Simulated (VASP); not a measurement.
# Si18N24O (a cell with a defect) in VASP: single point with HSE06

Aim: the single point of Si18N24O (a cell with a defect) with HSE06.

All numbers are computed with VASP 6.6.1; they aren't measurements. Logs are shortened: lines on timing, memory, paths and dates and some standing lists are left out, and cuts for length are marked.

**1. The cell of the first run**

The cell holds a defect, 43 atoms: a = 7.663 Å, b = 7.663 Å, c = 8.778 Å, α = 90.00°, β = 90.00°, γ = 120.00°.

**2. Single point, HSE06**

Contents of POSCAR:

```
Si18N24O
1.0
    7.6633883300      0.0000000000      0.0000000000
   -3.8316941700      6.6366889800      0.0000000000
    0.0000000000      0.0000000000      8.7784169900
Si N O
18 24 1
Direct
    0.2266463500      0.8255468300      0.2549843000
    0.4071106200      0.2345745400      0.0839885600
    0.8272798300      0.5952863800      0.0757122500
    0.1733667200      0.4076263800      0.2498278000
    0.5931467300      0.7663843000      0.2506746400
    0.7675618600      0.1741821700      0.0826903500
    0.1948560100      0.8382754300      0.5949373500
    0.3961294100      0.2301873800      0.4184821200
    0.8173442400      0.5795069600      0.4118709900
    0.1701250200      0.4195629400      0.5840025900
    0.5834880000      0.7712072700      0.5848084100
    0.7663717000      0.1726467900      0.4164096200
    0.2414547000      0.8367278900      0.9180525500
    0.4196390700      0.2458550700      0.7511653700
    0.8529354900      0.6441189200      0.7331039900
    0.1736192600      0.4080330300      0.9161027600
    0.5912299800      0.7700150200      0.9153315400
    0.7623023000      0.1843920700      0.7497274700
    0.3322347500      0.6687244000      0.2522011200
    0.6669913600      0.3340144700      0.0810308300
    0.9641922200      0.6647068900      0.2449859600
    0.3016255800      0.9737471500      0.0896436500
    0.6692060900      0.7003293700      0.0821047900
    0.3313352200      0.3056991400      0.2486601800
    0.0297981300      0.3317076200      0.0837534700
    0.7001288200      0.0279311200      0.2488089200
    0.3267395400      0.6790149100      0.5844356800
    0.6531277100      0.3209478100      0.4067133500
    0.9636064600      0.6011266600      0.5631498300
    0.2816591700      0.9699976700      0.4186019800
    0.6689618500      0.6990614200      0.4181367300
    0.3310992900      0.3095021600      0.5845027200
    0.0295550700      0.3210775100      0.4129007800
    0.7016663100      0.0349758600      0.5830849400
    0.3321169800      0.6687420800      0.9237440300
    0.6784267900      0.3569239200      0.7517365100
    0.9768639800      0.6792363900      0.9151329500
    0.3501284900      0.9888637300      0.7594638600
    0.6467379700      0.6888935000      0.7499303300
    0.3293014500      0.3020928700      0.9190219900
    0.0294374400      0.3310718800      0.7524637300
    0.7055290500      0.0330155400      0.9170606400
    0.0157915200     -0.1068634900      0.6724889700
```

Contents of INCAR.step1:

```
PREC = Accurate ; ENCUT = 520
EDIFF = 1E-5 ; ISMEAR = -1
SIGMA = 0.01 ; LREAL = Auto
LASPH = T ; NELM = 60
ALGO = Normal ; ISIF = 2
LWAVE = T ; LCHARG = F
GGA = PE ; NELECT = 200.0
NBANDS = 126 ; LUSENCCL = F
```

Contents of INCAR.step2:

```
PREC = Accurate ; ENCUT = 520
EDIFF = 1E-7 ; ISMEAR = -1
SIGMA = 0.01 ; LREAL = Auto
LASPH = T ; NELM = 60
ALGO = Normal ; ISIF = 2
LWAVE = F ; LCHARG = F
GGA = PE ; LHFCALC = T
HFSCREEN = 0.2079 ; PRECFOCK = Fast
ISTART = 1 ; NELECT = 200.0
NBANDS = 126 ; LUSENCCL = F
```

Contents of KPOINTS:

```
Automatic mesh
0
Gamma
  1 1 1
  0.25 0.25 0.25
```

Potentials or basis: VASP PAW PBE potentials, release 64 (Si, N, O).

The run is started by

```
> cat potpaw_PBE.64/Si/POTCAR potpaw_PBE.64/N/POTCAR potpaw_PBE.64/O/POTCAR > POTCAR
> cp INCAR.step1 INCAR
> mpirun -np 1 vasp_std > vasp.out
> cp INCAR.step2 INCAR
> mpirun -np 1 vasp_std > vasp.out
```

OUTCAR:

```text
PREC = Accurate
   ENCUT = 520
   EDIFF = 1E-7
   ISMEAR = -1
   LREAL = Auto
   LASPH = T
   NELM = 60
   ISIF = 2
   GGA = PE
   LHFCALC = T
   HFSCREEN = 0.2079
   PRECFOCK = Fast
   ISTART = 1
   NELECT = 200.0

 ion  position               nearest neighbor table
   1  0.227  0.826  0.255-  30 1.73  19 1.75  22 1.75  21 1.76  13 2.96   7 3.00   4 3.02   8 3.06
                             5 3.06   9 3.06   3 3.09   2 3.11
   2  0.407  0.235  0.084-  40 1.74  20 1.74  22 1.74  24 1.74  14 2.92   8 2.94   3 3.02   6 3.02
                            13 3.03   4 3.08  16 3.09   1 3.11
   3  0.827  0.595  0.076-  37 1.73  21 1.74  20 1.75  23 1.76   9 2.95   2 3.02   6 3.02  15 3.02
                            17 3.08  13 3.09   1 3.09   5 3.11
   4  0.173  0.408  0.250-  33 1.72  24 1.74  25 1.74  19 1.75  16 2.93  10 2.94   5 3.01   1 3.02
                             8 3.05   6 3.08   2 3.08  12 3.08
   5  0.593  0.766  0.251-  26 1.75  19 1.75  31 1.75  23 1.76  11 2.93  17 2.94   4 3.01   1 3.06
                            12 3.07   9 3.08   6 3.09   3 3.11
   6  0.768  0.174  0.083-  42 1.73  20 1.74  25 1.75  26 1.75  18 2.92  12 2.93   2 3.02   3 3.02
                            17 3.06  16 3.08   4 3.08   5 3.09
   7  0.195  0.838  0.595-  43 1.76  30 1.78  29 1.82  38 1.86  27 1.94  15 2.58  13 2.86   1 3.00
                             9 3.02   8 3.03  14 3.04  10 3.12
   8  0.396  0.230  0.418-  30 1.73  28 1.73  32 1.74  24 1.76  14 2.92   2 2.94   9 2.99   7 3.03
                             4 3.05   1 3.06  12 3.08  10 3.12
   9  0.817  0.580  0.412-  29 1.69  28 1.74  21 1.76  31 1.78  15 2.85  12 2.94   3 2.95   8 2.99
[... 41 lines left out ...]
  41  0.029  0.331  0.752-  16 1.73  10 1.75  18 1.78
  42  0.706  0.033  0.917-   6 1.73  17 1.75  18 1.79
  43  0.016  0.893  0.672-   7 1.76  15 1.76

  LATTYP: Found a hexagonal cell.
 ALAT       =     7.6633883300
 C/A-ratio  =     1.1455007383

  Lattice vectors:

 A1 = (   7.6633883300,   0.0000000000,   0.0000000000)
 A2 = (  -3.8316941700,   6.6366889800,   0.0000000000)
 A3 = (   0.0000000000,   0.0000000000,   8.7784169900)

Analysis of symmetry for initial positions (statically):
=====================================================================
 Subroutine PRICEL returns:
 Original cell was already a primitive cell.

 Routine SETGRP: Setting up the symmetry group for a
 hexagonal supercell.

 Subroutine GETGRP returns: Found  1 space group operations
 (whereof  1 operations were pure point group operations)
 out of a pool of 24 trial point group operations.

[... 190 lines left out ...]
   EMIN   =  10.00;   EMAX   =-10.00  energy-range for DOS
   EFERMI =   0.00;   METHOD = LEGACY
   ISMEAR =    -1;   SIGMA  =   0.01  broadening in eV -4-tet -1-fermi 0-gaus
   EFERMI_NEDOS =   21; number of points for ismear=-14 and -15
   IALGO  =     38    algorithm
   IMIX   =      1    mixing-type and parameters
     AMIX     =   0.40;   BMIX     =  1.00
     AMIX_MAG =   1.60;   BMIX_MAG =  1.00
  volume/ion in A,a.u.               =      10.38        70.07
  Fermi-wavevector in a.u.,A,eV,Ry     =   1.252628  2.367123 21.348575  1.569076
  Thomas-Fermi vector in A             =   2.386519
   LORBIT       =      0    0 simple, 1 ext, 2 COOP (PROOUT), +10 PAW based schemes
   GGA     = PE    functional components
   LHFCALC =     T    Hartree Fock is set to
   PRECFOCK=fast      Normal, Fast or Accurate (Low or Medium for compatibility)
   ENCUT4O =  -1.0   cutoff for four orbital integrals eV
   NKREDX  =     1    reduce k-point grid by
   NKREDY  =     1    reduce k-point grid by
   NKREDZ  =     1    reduce k-point grid by
   AEXX    =    0.2500 exact exchange contribution
   HFSCREEN=    0.2079 screening length (either q_TF or 0.3 A-1)
   HFSCREENC=   0.2079 screening length for correlation (either q_TF or 0.3 A-1)
   ENCUTFOCK=  -1.0 apply spherical cutoff to Coloumb kernel
   IVDW    =     0    specifies the selected vdW correction
   LEPSILON=     F    determine dielectric tensor
   LRPA    =     F    only Hartree local field effects (RPA)
 non-spin polarized calculation
  energy-cutoff  :      520.00
  volume of cell :      446.47
 maximum number of plane-waves:     12026
 NGX is ok and might be reduce to    60
  NGX = 30; NGY = 30; NGZ = 36

 number of electron     199.9999999 magnetization

 Free energy of the ion-electron system (eV)
  ---------------------------------------------------
  ext. energy  EPLUGINS =         0.00000000
  ---------------------------------------------------
  free energy    TOTEN  =      -400.50169926 eV

  energy without entropy =     -400.50169926  energy(sigma->0) =     -400.50169926

 E-fermi :   6.5566     XC(G=0):  -8.9987

 val. band max:        6.2935539509   @ k =   0.5000  -0.2500   0.2500
 cond. band min:      11.7096144869   @ k =  -0.2500  -0.2500   0.2500
 fundamental gap:      5.4160605360
 Fermi energy:         6.5566324476

 k-point     1 :       0.2500    0.2500    0.2500
  band No.  band energies     occupation
      1     -14.1248      2.00000
      2     -13.4848      2.00000
      3     -13.0474      2.00000
      4     -12.8251      2.00000
      5     -12.6883      2.00000
      6     -12.3414      2.00000
[... 679 lines left out ...]
    111      12.9831      0.00000
    112      13.0932      0.00000
 [bands above 112 left out]

------------------------ aborting loop because EDIFF is reached ----------------------------------------

  FORCE on cell =-STRESS in cart. coord.  units (eV):
  Direction    XX          YY          ZZ          XY          YZ          ZX
  --------------------------------------------------------------------------------------
  -------------------------------------------------------------------------------------
  Total        0.5137453      3.6009008      2.4807118      7.2608910      3.4621109      3.1816269
  in kB        1.8436136     12.9221041      8.9022213     26.0562549     12.4240459     11.4175082
  external PRESSURE =       7.8893130 kB  Pullay stress =       0.0000000 kB

 VOLUME and BASIS-vectors are now :
 -----------------------------------------------------------------------------
  energy-cutoff  :      520.00
  volume of cell :      446.47
      direct lattice vectors                 reciprocal lattice vectors
     7.663388330  0.000000000  0.000000000     0.130490582  0.075338772 -0.000000000
    -3.831694170  6.636688980  0.000000000     0.000000000  0.150677545  0.000000000
     0.000000000  0.000000000  8.778416990     0.000000000 -0.000000000  0.113915755

 POSITION                                       TOTAL-FORCE (eV/Angst)
 -----------------------------------------------------------------------------------
     -1.42636      5.47890      2.23836        -0.125551     -0.139294     -0.004050
      2.22103      1.55680      0.73729        -0.016650      0.084701     -0.020739
      4.05881      3.95073      0.66463         0.010077     -0.019250     -0.019589
     -0.23332      2.70529      2.19309        -0.001208      0.010562      0.019137
      1.60896      5.08625      2.20053        -0.001184     -0.048379      0.011927
      5.21471      1.15599      0.72589         0.111098      0.131918     -0.029800
[... 35 lines left out ...]
      5.28024      0.21911      8.05034        -0.095169      0.130705      0.071282
     -3.30121      5.92747      5.90339         0.321094     -0.443743     -0.094043
 -----------------------------------------------------------------------------------
    total drift:                               -0.006889     -0.000668     -0.004759

  FREE ENERGIE OF THE ION-ELECTRON SYSTEM (eV)
  ---------------------------------------------------
  free  energy   TOTEN  =      -400.5016992586 eV

  energy  without entropy=     -400.5016992586  energy(sigma->0) =     -400.50169926
```

OUTCAR.step1:

```text
PREC = Accurate
   ENCUT = 520
   EDIFF = 1E-5
   ISMEAR = -1
   LREAL = Auto
[... 1039 lines left out ...]
      1.60896      5.08625      2.20053         0.029232     -0.083271      0.015002
      5.21471      1.15599      0.72589         0.095337      0.094354     -0.009485
[... 35 lines left out ...]
      5.28024      0.21911      8.05034        -0.034720      0.077885      0.035720
     -3.30121      5.92747      5.90339        -0.038961      0.085888     -0.037043
 -----------------------------------------------------------------------------------
    total drift:                               -0.008531      0.000111      0.004656

  FREE ENERGIE OF THE ION-ELECTRON SYSTEM (eV)
  ---------------------------------------------------
  free  energy   TOTEN  =      -331.5949040735 eV

  energy  without entropy=     -331.5949040735  energy(sigma->0) =     -331.59490407
```

Wall time 28 min (1 × NVIDIA H100 80GB with 1 thread of AMD EPYC 7R13 (Zen 3), shared host); peak memory 1.6 GiB.

Results:

| Quantity | Value |
| --- | --- |
| Free energy | -400.5017 eV |
| Largest force | 0.556 eV/Å |

Forces on the atoms (eV/Å):
```
Si  -0.126 -0.139 -0.004
Si  -0.017  0.085 -0.021
Si   0.010 -0.019 -0.020
Si  -0.001  0.011  0.019
Si  -0.001 -0.048  0.012
Si   0.111  0.132 -0.030
Si  -0.154 -0.138 -0.003
Si   0.042  0.063 -0.015
Si   0.077 -0.098  0.049
Si  -0.023 -0.026  0.031
Si   0.003 -0.041  0.061
Si   0.104  0.116  0.015
Si  -0.078 -0.159 -0.002
Si   0.035  0.078  0.020
Si   0.071  0.070 -0.068
Si  -0.004  0.009 -0.019
Si   0.005 -0.103 -0.025
Si   0.183  0.164 -0.033
N   -0.023 -0.015 -0.005
N    0.021  0.006 -0.007
N    0.056  0.086 -0.004
N    0.030 -0.127 -0.003
N   -0.075  0.035 -0.005
N    0.064 -0.058  0.003
N   -0.043 -0.075  0.005
N   -0.044  0.132 -0.005
N    0.035 -0.077 -0.001
N    0.006  0.032 -0.001
N   -0.206  0.408  0.153
N   -0.011 -0.072  0.007
N   -0.096  0.024 -0.053
N    0.121 -0.065 -0.030
N   -0.084  0.007  0.002
N   -0.085  0.143 -0.022
N    0.005  0.008 -0.034
N   -0.014 -0.178 -0.031
N    0.084  0.158  0.044
N   -0.247 -0.165  0.015
N   -0.013  0.173 -0.027
N    0.080 -0.010  0.050
N   -0.025 -0.011  0.004
N   -0.095  0.131  0.071
O    0.321 -0.444 -0.094
```

Levels at points of the mesh, in eV from the Fermi level:
```
           k point  band 97  band 98  band 99  band 100  band 101  band 102  band 103  band 104
(0.25, 0.25, 0.25)    -1.17    -1.06    -0.79     -0.30      5.22      5.43      5.55      5.66
```

Caveat: the cell carries a net charge on a neutralising background, which shifts energy and pressure; the cell is charged against a uniform background, so pressure and absolute levels hang on convention; the PAW data sets were made with another functional, which shifts forces and pressure a little.
